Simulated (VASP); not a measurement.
# Al2P3 (P4/mbm) in VASP: a series of runs

The runs below take Al2P3 through single point, with PBE.

All numbers are computed with VASP 6.6.1; they aren't measurements. Logs are shortened: lines on timing, memory, paths and dates and some standing lists are left out, and cuts for length are marked.

## Step 1: The cell of the first run

The structure is tetragonal, space group P4/mbm (No. 127). Conventional cell: a = 6.801 Å, b = 6.801 Å, c = 3.373 Å, α = 90.00°, β = 90.00°, γ = 90.00°. Al (site symmetry m2m) has 8 P at 2.55 to 2.65 Å and 3 Al at 2.85 to 3.37 Å within 3.4 Å. P (site symmetry 4/m) has 4 Al at 2.60 Å and 10 P at 3.08 to 3.37 Å within 3.4 Å. P (site symmetry m2m) has 6 Al at 2.55 to 2.65 Å and 7 P at 2.94 to 3.37 Å within 3.4 Å.

## Step 2: Single point, PBE

INCAR reads:

```
PREC = Accurate
ENCUT = 520
EDIFF = 1E-6
ISMEAR = 0
SIGMA = 0.1
LREAL = F
LASPH = T
NELM = 100
ALGO = Normal
ISIF = 2
LWAVE = F
LCHARG = F
GGA = PE
NBANDS = 32
```

KPOINTS reads:

```
Automatic mesh
0
Gamma
  4 4 6
```

POSCAR reads:

```
Al2P3
1.0
    6.8009371277      0.0000000000      0.0000000000
    0.0000000000      6.8009371277      0.0000000000
    0.0000000000      0.0000000000      3.3731638955
Al P
4 6
Direct
    0.3520164679      0.8520164679      0.0000000000
    0.1479835321      0.3520164679      0.0000000000
    0.6479835321      0.1479835321      0.0000000000
    0.8520164679      0.6479835321      0.0000000000
    0.0000000000      0.0000000000      0.0000000000
    0.5000000000      0.5000000000      0.0000000000
    0.1526486499      0.6526486499      0.5000000000
    0.3473513501      0.1526486499      0.5000000000
    0.8473513501      0.3473513501      0.5000000000
    0.6526486499      0.8473513501      0.5000000000
```

Potentials or basis: VASP PAW PBE potentials, release 64 (Al, P).

Launch:

```
$ cat potpaw_PBE.64/Al/POTCAR potpaw_PBE.64/P/POTCAR > POTCAR
$ mpirun -np 1 vasp_std > vasp.out
```

OUTCAR:

```text
PREC = Accurate
   ENCUT = 520
   EDIFF = 1E-6
   ISMEAR = 0
   LREAL = F
   LASPH = T
   NELM = 100
   ISIF = 2
   GGA = PE

 ion  position               nearest neighbor table
   1  0.352  0.852  0.000-   7 2.55   7 2.55   5 2.60   6 2.60  10 2.65   8 2.65   8 2.65  10 2.65
                             3 2.85
   2  0.148  0.352  0.000-   8 2.55   8 2.55   5 2.60   6 2.60   9 2.65   7 2.65   7 2.65   9 2.65
                             4 2.85
   3  0.648  0.148  0.000-   9 2.55   9 2.55   5 2.60   6 2.60  10 2.65   8 2.65   8 2.65  10 2.65
                             1 2.85
   4  0.852  0.648  0.000-  10 2.55  10 2.55   5 2.60   6 2.60   7 2.65   7 2.65   9 2.65   9 2.65
                             2 2.85
   5  0.000  0.000  0.000-   1 2.60   2 2.60   3 2.60   4 2.60
   6  0.500  0.500  0.000-   1 2.60   2 2.60   3 2.60   4 2.60
   7  0.153  0.653  0.500-   1 2.55   1 2.55   4 2.65   2 2.65   2 2.65   4 2.65   9 2.94
   8  0.347  0.153  0.500-   2 2.55   2 2.55   3 2.65   1 2.65   1 2.65   3 2.65  10 2.94
   9  0.847  0.347  0.500-   3 2.55   3 2.55   4 2.65   2 2.65   2 2.65   4 2.65   7 2.94
  10  0.653  0.847  0.500-   4 2.55   4 2.55   1 2.65   1 2.65   3 2.65   3 2.65   8 2.94

  LATTYP: Found a simple tetragonal cell.
 ALAT       =     6.8009371277
 C/A-ratio  =     0.4959851609

  Lattice vectors:

 A1 = (   6.8009371277,   0.0000000000,   0.0000000000)
 A2 = (   0.0000000000,   6.8009371277,   0.0000000000)
 A3 = (   0.0000000000,   0.0000000000,   3.3731638955)

Analysis of symmetry for initial positions (statically):
=====================================================================
 Subroutine PRICEL returns:
 Original cell was already a primitive cell.

 Routine SETGRP: Setting up the symmetry group for a
 simple tetragonal supercell.

 Subroutine GETGRP returns: Found 16 space group operations
 (whereof  8 operations were pure point group operations)
 out of a pool of 16 trial point group operations.

The static configuration has the point symmetry C_4h.
 The point group associated with its full space group is D_4h.

Analysis of symmetry for dynamics (positions and initial velocities):
=====================================================================
 Subroutine PRICEL returns:
 Original cell was already a primitive cell.

 Routine SETGRP: Setting up the symmetry group for a
 simple tetragonal supercell.

 Subroutine GETGRP returns: Found 16 space group operations
 (whereof  8 operations were pure point group operations)
 out of a pool of 16 trial point group operations.

The dynamic configuration has the point symmetry C_4h.
 The point group associated with its full space group is D_4h.

 Subroutine INISYM returns: Found 16 space group operations
 (whereof  8 operations are pure point group operations),
 and found     1 'primitive' translations

----------------------------------------------------------------------------------------

                                     Primitive cell

  volume of cell :     156.0181

  direct lattice vectors                    reciprocal lattice vectors
     6.800937128  0.000000000  0.000000000     0.147038560  0.000000000  0.000000000
     0.000000000  6.800937128  0.000000000     0.000000000  0.147038560  0.000000000
     0.000000000  0.000000000  3.373163895     0.000000000  0.000000000  0.296457578

  length of vectors
     6.800937128  6.800937128  3.373163895     0.147038560  0.147038560  0.296457578

  position of ions in fractional coordinates (direct lattice)
     0.352016468  0.852016468  0.000000000
     0.147983532  0.352016468  0.000000000
     0.647983532  0.147983532  0.000000000
     0.852016468  0.647983532  0.000000000
     0.000000000  0.000000000  0.000000000
     0.500000000  0.500000000  0.000000000
     0.152648650  0.652648650  0.500000000
     0.347351350  0.152648650  0.500000000
     0.847351350  0.347351350  0.500000000
     0.652648650  0.847351350  0.500000000

  ion indices of the primitive-cell ions
   primitive index   ion index
                 1           1
                 2           2
                 3           3
                 4           4
                 5           5
                 6           6
                 7           7
                 8           8
                 9           9
                10          10

----------------------------------------------------------------------------------------

 KPOINTS: Automatic mesh

Automatic generation of k-mesh.
 Grid dimensions read from file:
 generate k-points for:    4    4    6

 Generating k-lattice:

  Cartesian coordinates                     Fractional coordinates (reciprocal lattice)
     0.036759640  0.000000000  0.000000000     0.250000000  0.000000000  0.000000000
     0.000000000  0.036759640  0.000000000     0.000000000  0.250000000  0.000000000
     0.000000000  0.000000000  0.049409596     0.000000000  0.000000000  0.166666667

  Length of vectors
     0.036759640  0.036759640  0.049409596

  Shift w.r.t. Gamma in fractional coordinates (k-lattice)
     0.000000000  0.000000000  0.000000000

 Subroutine IBZKPT returns following result:
 ===========================================

 Found     24 irreducible k-points:

 Following reciprocal coordinates:
            Coordinates               Weight
  0.000000  0.000000  0.000000      1.000000
  0.250000  0.000000  0.000000      4.000000
  0.500000  0.000000  0.000000      2.000000
  0.250000  0.250000  0.000000      4.000000
  0.500000  0.250000  0.000000      4.000000
  0.500000  0.500000  0.000000      1.000000
[... 16 lines left out ...]
  0.500000  0.250000  0.500000      4.000000
  0.500000  0.500000  0.500000      1.000000
   k-points           NKPTS =     24   k-points in BZ     NKDIM =     24   number of bands    NBANDS=     32
   number of dos      NEDOS =    301   number of ions     NIONS =     10
   total plane-waves  NPLWV =  81648
   dimension x,y,z NGX =    54 NGY =   54 NGZ =   28
   dimension x,y,z NGXF=   108 NGYF=  108 NGZF=   56
   ions per type =               4   6
   NGX,Y,Z   is equivalent  to a cutoff of  13.20, 13.20, 13.80 a.u.
   NGXF,Y,Z  is equivalent  to a cutoff of  26.40, 26.40, 27.60 a.u.
 SYSTEM =  unknown system
   PREC   = accura    normal or accurate (medium, high low for compatibility)
   ISTART =      0    job   : 0-new  1-cont  2-samecut
   ICHARG =      2    charge: 1-file 2-atom 10-const
   ISPIN  =      1    spin polarized calculation?
   LNONCOLLINEAR =      F non collinear calculations
   LSORBIT =      F    spin-orbit coupling
   LASPH  =      T    aspherical Exc in radial PAW
   ENCUT  =  520.0 eV  38.22 Ry    6.18 a.u.  12.65 12.65  6.27*2*pi/ulx,y,z
   NELM   =    100;   NELMIN=  2; NELMDL= -5     # of ELM steps
   EDIFF  = 0.1E-05   stopping-criterion for ELM
   LREAL  =      F    real-space projection
[... 7 lines left out ...]
   TEBEG  =    0.0;   TEEND  =   0.0 temperature during run
   PSTRESS=    0.0 pullay stress
   NELECT =      42.0000    total number of electrons
   NUPDOWN=      -1.0000    fix difference up-down
   EMIN   =  10.00;   EMAX   =-10.00  energy-range for DOS
   EFERMI =   0.00;   METHOD = LEGACY
   ISMEAR =     0;   SIGMA  =   0.10  broadening in eV -4-tet -1-fermi 0-gaus
   EFERMI_NEDOS =   21; number of points for ismear=-14 and -15
   IALGO  =     38    algorithm
   IMIX   =      4    mixing-type and parameters
     AMIX     =   0.40;   BMIX     =  1.00
     AMIX_MAG =   1.60;   BMIX_MAG =  1.00
  volume/ion in A,a.u.               =      15.60       105.29
  Fermi-wavevector in a.u.,A,eV,Ry     =   1.057060  1.997554 15.202819  1.117376
  Thomas-Fermi vector in A             =   2.192319
   LORBIT       =      0    0 simple, 1 ext, 2 COOP (PROOUT), +10 PAW based schemes
   GGA     = PE    functional components
   LHFCALC =     F    Hartree Fock is set to
   AEXX    =    0.0000 exact exchange contribution
   IVDW    =     0    specifies the selected vdW correction
   LEPSILON=     F    determine dielectric tensor
   LRPA    =     F    only Hartree local field effects (RPA)
 non-spin polarized calculation
 Gauss-broadening in eV      SIGMA  =   0.10
  energy-cutoff  :      520.00
  volume of cell :      156.02
 maximum number of plane-waves:      4238
 NGX is ok and might be reduce to    54

 number of electron      42.0000004 magnetization

 Free energy of the ion-electron system (eV)
  ---------------------------------------------------
  ext. energy  EPLUGINS =         0.00000000
  ---------------------------------------------------
  free energy    TOTEN  =       -45.32014824 eV

  energy without entropy =      -45.29710520  energy(sigma->0) =      -45.30862672

 E-fermi :   8.3015     XC(G=0): -10.7784

 val. band max:        8.2842932783   @ k =   0.2500   0.2500   0.3333
 cond. band min:       8.3424890126   @ k =   0.2500   0.0000   0.3333
 fundamental gap:      0.0581957343
 Fermi energy:         8.3014793983

 k-point     1 :       0.0000    0.0000    0.0000
  band No.  band energies     occupation
      1      -5.7697      2.00000
      2      -3.4107      2.00000
      3      -2.9765      2.00000
      4      -2.9765      2.00000
      5      -2.9697      2.00000
      6      -0.9825      2.00000
[... 24 lines left out ...]
     31      12.9889      0.00000
     32      12.9889      0.00000

 k-point     2 :       0.2500    0.0000    0.0000
  band No.  band energies     occupation
      1      -5.5900      2.00000
      2      -4.2058      2.00000
      3      -3.1206      2.00000
      4      -2.9191      2.00000
      5      -2.0054      2.00000
      6      -1.3416      2.00000
[... 24 lines left out ...]
     31      12.7024      0.00000
     32      13.3098      0.00000
[... 733 lines left out ...]
     31      13.8702      0.00000
     32      13.8703      0.00000

 k-point    24 :       0.5000    0.5000    0.5000
  band No.  band energies     occupation
      1      -2.5096      2.00000
      2      -2.5096      2.00000
      3      -2.1695      2.00000
      4      -2.1695      2.00000
      5      -1.3652      2.00000
      6      -1.3652      2.00000
[... 24 lines left out ...]
     31      13.1322      0.00000
     32      13.1322      0.00000

------------------------ aborting loop because EDIFF is reached ----------------------------------------

  FORCE on cell =-STRESS in cart. coord.  units (eV):
  Direction    XX          YY          ZZ          XY          YZ          ZX
  --------------------------------------------------------------------------------------
  -------------------------------------------------------------------------------------
  Total       -0.1393582     -0.1393582     -0.0835116      0.0000000     -0.0000000     -0.0000000
  in kB       -1.4310936     -1.4310936     -0.8575950      0.0000000     -0.0000000     -0.0000000
  external PRESSURE =      -1.2399274 kB  Pullay stress =       0.0000000 kB

 VOLUME and BASIS-vectors are now :
 -----------------------------------------------------------------------------
  energy-cutoff  :      520.00
  volume of cell :      156.02
      direct lattice vectors                 reciprocal lattice vectors
     6.800937128  0.000000000  0.000000000     0.147038560  0.000000000  0.000000000
     0.000000000  6.800937128  0.000000000     0.000000000  0.147038560  0.000000000
     0.000000000  0.000000000  3.373163895     0.000000000  0.000000000  0.296457578

 POSITION                                       TOTAL-FORCE (eV/Angst)
 -----------------------------------------------------------------------------------
      2.39404      5.79451      0.00000        -0.027421     -0.027421     -0.000000
      1.00643      2.39404      0.00000         0.027421     -0.027421      0.000000
      4.40690      1.00643      0.00000         0.027421      0.027421     -0.000000
      5.79451      4.40690      0.00000        -0.027421      0.027421     -0.000000
      0.00000      0.00000      0.00000        -0.000000      0.000000     -0.000000
      3.40047      3.40047      0.00000        -0.000000      0.000000     -0.000000
      1.03815      4.43862      1.68658         0.010216      0.010216     -0.000000
      2.36231      1.03815      1.68658        -0.010216      0.010216     -0.000000
      5.76278      2.36231      1.68658        -0.010216     -0.010216     -0.000000
      4.43862      5.76278      1.68658         0.010216     -0.010216      0.000000
 -----------------------------------------------------------------------------------
    total drift:                               -0.000000      0.000000      0.000000

  FREE ENERGIE OF THE ION-ELECTRON SYSTEM (eV)
  ---------------------------------------------------
  free  energy   TOTEN  =       -45.3201482438 eV

  energy  without entropy=      -45.2971052024  energy(sigma->0) =      -45.30862672
```

Wall time 5.2 min (1 thread of AMD EPYC 7R13, shared host); peak memory 0.27 GiB.

Results:

```yaml
Free_energy: -45.3201 eV
Pressure: -0.1 GPa
Largest_force: 0.039 eV/Å
Band_gap_on_the_k_mesh: zero (bands 21 and 22 overlap by 3.66 eV)
```

Forces on the atoms (eV/Å):
```
Al  -0.027 -0.027  0.000
Al   0.027 -0.027  0.000
Al   0.027  0.027  0.000
Al  -0.027  0.027  0.000
P    0.000  0.000  0.000
P    0.000  0.000  0.000
P    0.010  0.010  0.000
P   -0.010  0.010  0.000
P   -0.010 -0.010  0.000
P    0.010 -0.010  0.000
```

(Continued in part 2 of 2.)

The gap in the log of VASP goes by the Fermi energy; the results here count the filled bands.